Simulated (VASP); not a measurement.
# InSbH2 in VASP: notebook

The runs below take InSbH2 through single point, with PBE+D3(BJ).

All numbers are computed with VASP 6.6.1; they aren't measurements. Logs are shortened: lines on timing, memory, paths and dates and some standing lists are left out, and cuts for length are marked.

## Step 1: The cell of the first run

The cell holds a slab with vacuum, 4 atoms: a = 4.645 Å, b = 4.645 Å, c = 18.775 Å, α = 90.00°, β = 90.00°, γ = 120.00°.

## Step 2: Single point, PBE+D3(BJ)

Contents of INCAR:

```
PREC = Accurate
ENCUT = 400
EDIFF = 1E-6
ISMEAR = 0
SIGMA = 0.05
LREAL = F
LASPH = T
NELM = 120
ALGO = Normal
ISIF = 2
LWAVE = F
LCHARG = F
LDIPOL = T
IDIPOL = 3
DIPOL = 0.5 0.5 0.282
GGA = PE
IVDW = 12
NBANDS = 18
GGA_COMPAT = F
NELMDL = -8
```

Contents of KPOINTS:

```
regular mesh
0
Gamma
  6 6 1
```

Contents of POSCAR:

```
InSbH2
1.0
    4.6453219063      0.0000000000      0.0000000000
   -2.3226609532      4.0229667796      0.0000000000
    0.0000000000      0.0000000000     18.7745581424
In Sb H
1 1 2
Direct
    0.3333333333      0.6666666667      0.2543100139
    0.6666666667      0.3333333333      0.2130542817
    0.1858081463      0.5929044771      0.3294116482
   -0.1858081463      0.4070955229      0.3294116482
```

Potentials or basis: VASP PAW PBE potentials, release 64 (In_d, Sb, H).

Started as:

```bash
> cat potpaw_PBE.64/In_d/POTCAR potpaw_PBE.64/Sb/POTCAR potpaw_PBE.64/H/POTCAR > POTCAR
> mpirun -np 1 vasp_std > vasp.out
```

OUTCAR:

```text
PREC = Accurate
   ENCUT = 400
   EDIFF = 1E-6
   ISMEAR = 0
   LREAL = F
   LASPH = T
   NELM = 120
   ISIF = 2
   GGA = PE
   IVDW = 12
   NELMDL = -8
 IVDW          = 12

 ion  position               nearest neighbor table
   1  0.333  0.667  0.254-   3 1.53   2 2.79   2 2.79   2 2.79
   2  0.667  0.333  0.213-   4 2.26   1 2.79   1 2.79   1 2.79
   3  0.186  0.593  0.329-   1 1.53
   4  0.814  0.407  0.329-   2 2.26

  LATTYP: Found a hexagonal cell.
 ALAT       =     4.6453219063
 C/A-ratio  =     4.0416054089

  Lattice vectors:

 A1 = (   4.6453219063,   0.0000000000,   0.0000000000)
 A2 = (  -2.3226609532,   4.0229667796,   0.0000000000)
 A3 = (   0.0000000000,   0.0000000000,  18.7745581424)

Analysis of symmetry for initial positions (statically):
=====================================================================
 Subroutine PRICEL returns:
 Original cell was already a primitive cell.

 Routine SETGRP: Setting up the symmetry group for a
 hexagonal supercell.

 Subroutine GETGRP returns: Found  2 space group operations
 (whereof  2 operations were pure point group operations)
 out of a pool of 24 trial point group operations.

The static configuration has the point symmetry C_1h.

Analysis of symmetry for dynamics (positions and initial velocities):
=====================================================================
 Subroutine PRICEL returns:
 Original cell was already a primitive cell.

 Routine SETGRP: Setting up the symmetry group for a
 hexagonal supercell.

 Subroutine GETGRP returns: Found  2 space group operations
 (whereof  2 operations were pure point group operations)
 out of a pool of 24 trial point group operations.

The dynamic configuration has the point symmetry C_1h.

 Subroutine INISYM returns: Found  2 space group operations
 (whereof  2 operations are pure point group operations),
 and found     1 'primitive' translations

----------------------------------------------------------------------------------------

                                     Primitive cell

  volume of cell :     350.8585

  direct lattice vectors                    reciprocal lattice vectors
     4.645321906  0.000000000  0.000000000     0.215270334  0.124286385  0.000000000
    -2.322660953  4.022966780  0.000000000     0.000000000  0.248572771  0.000000000
     0.000000000  0.000000000 18.774558142     0.000000000  0.000000000  0.053263570

  length of vectors
     4.645321906  4.645321906 18.774558142     0.248572771  0.248572771  0.053263570

  position of ions in fractional coordinates (direct lattice)
     0.333333333  0.666666667  0.254310014
     0.666666667  0.333333333  0.213054282
     0.185808146  0.592904477  0.329411648
     0.814191854  0.407095523  0.329411648

  ion indices of the primitive-cell ions
   primitive index   ion index
                 1           1
                 2           2
                 3           3
                 4           4

----------------------------------------------------------------------------------------

 KPOINTS: regular mesh

Automatic generation of k-mesh.
 Grid dimensions read from file:
 generate k-points for:    6    6    1

 Generating k-lattice:

  Cartesian coordinates                     Fractional coordinates (reciprocal lattice)
     0.035878389  0.020714398  0.000000000     0.166666667  0.000000000  0.000000000
     0.000000000  0.041428795  0.000000000     0.000000000  0.166666667  0.000000000
     0.000000000  0.000000000  0.053263570     0.000000000  0.000000000  1.000000000

  Length of vectors
     0.041428795  0.041428795  0.053263570

  Shift w.r.t. Gamma in fractional coordinates (k-lattice)
     0.000000000  0.000000000  0.000000000

 Subroutine IBZKPT returns following result:
 ===========================================

 Found     13 irreducible k-points:

 Following reciprocal coordinates:
            Coordinates               Weight
  0.000000  0.000000  0.000000      1.000000
  0.166667  0.000000  0.000000      2.000000
  0.000000  0.166667  0.000000      4.000000
  0.333333 -0.000000  0.000000      2.000000
  0.000000  0.333333  0.000000      4.000000
  0.500000  0.000000  0.000000      1.000000
  0.000000  0.500000  0.000000      2.000000
  0.166667  0.166667  0.000000      4.000000
 -0.166667  0.333333  0.000000      2.000000
  0.333333  0.166667  0.000000      4.000000
 -0.166667  0.500000  0.000000      4.000000
  0.500000  0.333333  0.000000      4.000000
  0.333333  0.333333  0.000000      2.000000
   k-points           NKPTS =     13   k-points in BZ     NKDIM =     13   number of bands    NBANDS=     18
   number of dos      NEDOS =    301   number of ions     NIONS =      4
   total plane-waves  NPLWV = 113400
   dimension x,y,z NGX =    30 NGY =   30 NGZ =  126
   dimension x,y,z NGXF=    60 NGYF=   60 NGZF=  252
   ions per type =               1   1   2
   NGX,Y,Z   is equivalent  to a cutoff of  10.74, 10.74, 11.16 a.u.
   NGXF,Y,Z  is equivalent  to a cutoff of  21.47, 21.47, 22.31 a.u.
 SYSTEM =  unknown system
   PREC   = accura    normal or accurate (medium, high low for compatibility)
   ISTART =      0    job   : 0-new  1-cont  2-samecut
   ICHARG =      2    charge: 1-file 2-atom 10-const
   ISPIN  =      1    spin polarized calculation?
   LNONCOLLINEAR =      F non collinear calculations
   LSORBIT =      F    spin-orbit coupling
   LASPH  =      T    aspherical Exc in radial PAW
   ENCUT  =  400.0 eV  29.40 Ry    5.42 a.u.   7.58  7.58 30.62*2*pi/ulx,y,z
   NELM   =    120;   NELMIN=  2; NELMDL= -8     # of ELM steps
   EDIFF  = 0.1E-05   stopping-criterion for ELM
   LREAL  =      F    real-space projection
   EDIFFG = 0.1E-04   stopping-criterion for IOM
   NSW    =      0    number of steps for IOM
   IBRION =     -1    ionic relax: 0-MD 1-quasi-New 2-CG
   NFREE  =      0    steps in history (QN), initial steepest desc. (CG)
   ISIF   =      2    stress and relaxation
   ISYM   =      2    0-nonsym 1-usesym 2-fastsym
   POTIM  = 0.5000    time-step for ionic-motion
   TEBEG  =    0.0;   TEEND  =   0.0 temperature during run
   PSTRESS=    0.0 pullay stress
   NELECT =      20.0000    total number of electrons
   NUPDOWN=      -1.0000    fix difference up-down
   EMIN   =  10.00;   EMAX   =-10.00  energy-range for DOS
   EFERMI =   0.00;   METHOD = LEGACY
   ISMEAR =     0;   SIGMA  =   0.05  broadening in eV -4-tet -1-fermi 0-gaus
   EFERMI_NEDOS =   21; number of points for ismear=-14 and -15
   IALGO  =     38    algorithm
   IMIX   =      4    mixing-type and parameters
     AMIX     =   0.40;   BMIX     =  1.00
     AMIX_MAG =   1.60;   BMIX_MAG =  1.00
  volume/ion in A,a.u.               =      87.71       591.93
  Fermi-wavevector in a.u.,A,eV,Ry     =   0.630049  1.190620  5.400988  0.396961
  Thomas-Fermi vector in A             =   1.692548
   LORBIT       =      0    0 simple, 1 ext, 2 COOP (PROOUT), +10 PAW based schemes
   GGA     = PE    functional components
   LHFCALC =     F    Hartree Fock is set to
   AEXX    =    0.0000 exact exchange contribution
   IVDW    =    12    specifies the selected vdW correction
   LEPSILON=     F    determine dielectric tensor
   LRPA    =     F    only Hartree local field effects (RPA)
 non-spin polarized calculation
 Gauss-broadening in eV      SIGMA  =   0.05
  energy-cutoff  :      400.00
  volume of cell :      350.86
 maximum number of plane-waves:      6407
   NGX = 15   NGY = 15   NGZ = 61

 number of electron      20.0000006 magnetization

 dipolmoment           0.000000      0.000000      0.068513 electrons x Angstroem

 Free energy of the ion-electron system (eV)
  ---------------------------------------------------
  ext. energy  EPLUGINS =         0.00000000
  ---------------------------------------------------
  free energy    TOTEN  =       -10.52708846 eV

  energy without entropy =      -10.52708846  energy(sigma->0) =      -10.52708846

 E-fermi :  -2.6681     XC(G=0):  -2.5297

 val. band max:       -2.8959485125   @ k =   0.1667   0.0000   0.0000
 cond. band min:      -2.2432994840   @ k =   0.0000   0.0000   0.0000
 fundamental gap:      0.6526490284
 Fermi energy:        -2.6680740501

 k-point     1 :       0.0000    0.0000    0.0000
  band No.  band energies     occupation
      1     -17.3447      2.00000
      2     -17.0719      2.00000
      3     -17.0692      2.00000
      4     -16.9663      2.00000
      5     -16.9133      2.00000
      6     -12.7483      2.00000
[... 10 lines left out ...]
     17       2.6118      0.00000
     18       3.3728      0.00000

 k-point     2 :       0.1667    0.0000    0.0000
  band No.  band energies     occupation
      1     -17.3442      2.00000
      2     -17.0832      2.00000
      3     -17.0613      2.00000
      4     -16.9623      2.00000
      5     -16.9143      2.00000
      6     -12.5337      2.00000
[... 10 lines left out ...]
     17       2.9555      0.00000
     18       3.6003      0.00000

 k-point     3 :       0.0000    0.1667    0.0000
  band No.  band energies     occupation
      1     -17.3428      2.00000
      2     -17.0823      2.00000
      3     -17.0628      2.00000
      4     -16.9611      2.00000
      5     -16.9162      2.00000
      6     -12.5488      2.00000
[... 10 lines left out ...]
     17       2.9066      0.00000
     18       3.5016      0.00000

 k-point     4 :       0.3333   -0.0000    0.0000
  band No.  band energies     occupation
      1     -17.3433      2.00000
      2     -17.1040      2.00000
      3     -17.0454      2.00000
      4     -16.9558      2.00000
      5     -16.9163      2.00000
      6     -11.9584      2.00000
[... 144 lines left out ...]
      4     -16.9496      2.00000
      5     -16.9247      2.00000
      6     -11.6838      2.00000
[... 10 lines left out ...]
     17       3.8663      0.00000
     18       4.2614      0.00000

 k-point    12 :       0.5000    0.3333    0.0000
  band No.  band energies     occupation
      1     -17.3382      2.00000
      2     -17.1123      2.00000
      3     -17.0397      2.00000
      4     -16.9515      2.00000
      5     -16.9222      2.00000
      6     -11.6456      2.00000
[... 10 lines left out ...]
     17       3.7453      0.00000
     18       4.3266      0.00000

 k-point    13 :       0.3333    0.3333    0.0000
  band No.  band energies     occupation
      1     -17.3378      2.00000
      2     -17.1146      2.00000
      3     -17.0378      2.00000
      4     -16.9503      2.00000
      5     -16.9234      2.00000
      6     -11.3915      2.00000
[... 10 lines left out ...]
     17       4.2350      0.00000
     18       4.4455      0.00000

------------------------ aborting loop because EDIFF is reached ----------------------------------------

 vacuum level on the upper side and lower side of the slab       (xc-potential included)         0.311        -0.329

 Edisp (eV)   -0.40525

 E8    (eV) :    -0.1857

  FORCE on cell =-STRESS in cart. coord.  units (eV):
  Direction    XX          YY          ZZ          XY          YZ          ZX
  --------------------------------------------------------------------------------------
  -------------------------------------------------------------------------------------
  Total       3.51903     1.79628     1.91781     1.49195    -0.76770    -1.32969
  in kB      16.06946     8.20261     8.75760     6.81290    -3.50564    -6.07197
  external pressure =       11.01 kB  Pullay stress =        0.00 kB

 VOLUME and BASIS-vectors are now :
 -----------------------------------------------------------------------------
  energy-cutoff  :      400.00
  volume of cell :      350.86
      direct lattice vectors                 reciprocal lattice vectors
     4.645321906  0.000000000  0.000000000     0.215270334  0.124286385  0.000000000
    -2.322660953  4.022966780  0.000000000     0.000000000  0.248572771  0.000000000
     0.000000000  0.000000000 18.774558142     0.000000000  0.000000000  0.053263570

 POSITION                                       TOTAL-FORCE (eV/Angst)
 -----------------------------------------------------------------------------------
     -0.00000      2.68198      4.77456         1.751033      1.010959     -2.869572
      2.32266      1.34099      4.00000        -0.521573     -0.301130      0.920565
     -0.51398      2.38524      6.18456        -0.722108     -0.416909      3.970602
      2.83664      1.63773      6.18456        -0.507352     -0.292920     -2.021595
 -----------------------------------------------------------------------------------
    total drift:                                0.000008     -0.000101     -0.000500

  FREE ENERGIE OF THE ION-ELECTRON SYSTEM (eV)
  ---------------------------------------------------
  free  energy   TOTEN  =       -10.9323375278 eV

  energy  without entropy=      -10.9323375278  energy(sigma->0) =      -10.93233753

 vacuum level on the upper side and lower side of the slab         2.225         1.561
```

Run time: 5 min. Hardware: 1 thread of Intel Xeon 8259CL, shared host; peak memory 0.35 GiB.

What came out:

```yaml
Free_energy: -10.9323 eV
Largest_force: 4.057 eV/Å
Band_gap_on_the_k_mesh: 0.65 eV (least direct gap 0.84 eV)
Dispersion_energy_per_atom: -0.101 eV
```

Forces on the atoms (eV/Å):
```
In   1.751  1.011 -2.870
Sb  -0.522 -0.301  0.921
H   -0.722 -0.417  3.971
H   -0.507 -0.293 -2.022
```

Caveat: spin-orbit coupling is left out, which moves the levels of the heavy elements.

## Step 3: Single point, PBE+D3(BJ)

Contents of INCAR:

```
PREC     = Accurate       # precision mode
ENCUT    = 400            # plane-wave cutoff, eV
EDIFF    = 1E-6           # SCF threshold, eV
ISMEAR   = 0              # smearing method
SIGMA    = 0.05           # smearing width, eV
LREAL    = False          # projectors in reciprocal space
LASPH    = True           # aspherical terms in the spheres
NELM     = 120            # most SCF steps
ALGO     = Normal         # electronic algorithm
ISIF     = 2              # what is computed and relaxed
LWAVE    = False          # write WAVECAR
LCHARG   = False          # write CHGCAR
LDIPOL   = True         
IDIPOL   = 3            
DIPOL    = 0.5 0.5 0.299
GGA      = PE             # functional
IVDW     = 12             # dispersion correction
NBANDS   = 18             # bands
GGA_COMPAT= False        
NELMDL   = -8
```

Contents of KPOINTS:

```
Automatic mesh
0
Gamma
  6 6 1
```

Edit POSCAR of step 2 so:

```diff
@@ -10,3 +10,3 @@
     0.6666666667      0.3333333333      0.2130542817
-    0.1858081463      0.5929044771      0.3294116482
-   -0.1858081463      0.4070955229      0.3294116482
+    0.1858081463      0.5929044771      0.3635003333
+   -0.1858081463      0.4070955229      0.3635003333
```

Potentials or basis: VASP PAW PBE potentials, release 64 (In_d, Sb, H).

Started as:

```bash
> cat potpaw_PBE.64/In_d/POTCAR potpaw_PBE.64/Sb/POTCAR potpaw_PBE.64/H/POTCAR > POTCAR
> mpirun -np 1 vasp_std > vasp.out
```

Wall time 3.8 min (1 thread of Intel Xeon 8259CL, shared host); peak memory 0.35 GiB.

It converged, with:

- Free energy: -10.7172 eV
- Largest force: 2.505 eV/Å
- Band gap on the k mesh: 0.29 eV
- Dispersion energy per atom: -0.100 eV

Forces in eV/Å, atoms in the order of the input:
```
In   0.112  0.065  0.646
Sb  -0.490 -0.283 -0.080
H   -1.716 -0.991  0.087
H    2.095  1.209 -0.653
```

Levels at points of the mesh, in eV from the valence-band top:
| k point | band 8 | band 9 | band 10 | band 11 | band 12 | band 13 |
| --- | --- | --- | --- | --- | --- | --- |
| (0.00, 0.00, 0.00) | -1.02 | -0.06 | 0.00 | 0.29 | 2.25 | 4.00 |
| (0.50, 0.00, 0.00) | -3.02 | -1.23 | -1.22 | 1.20 | 1.94 | 3.95 |
| (0.00, 0.50, 0.00) | -3.49 | -1.19 | -0.15 | 0.48 | 2.24 | 3.76 |

Caveat: spin-orbit coupling is left out, which moves the levels of the heavy elements.

(Part 1 of 2 ends here.)
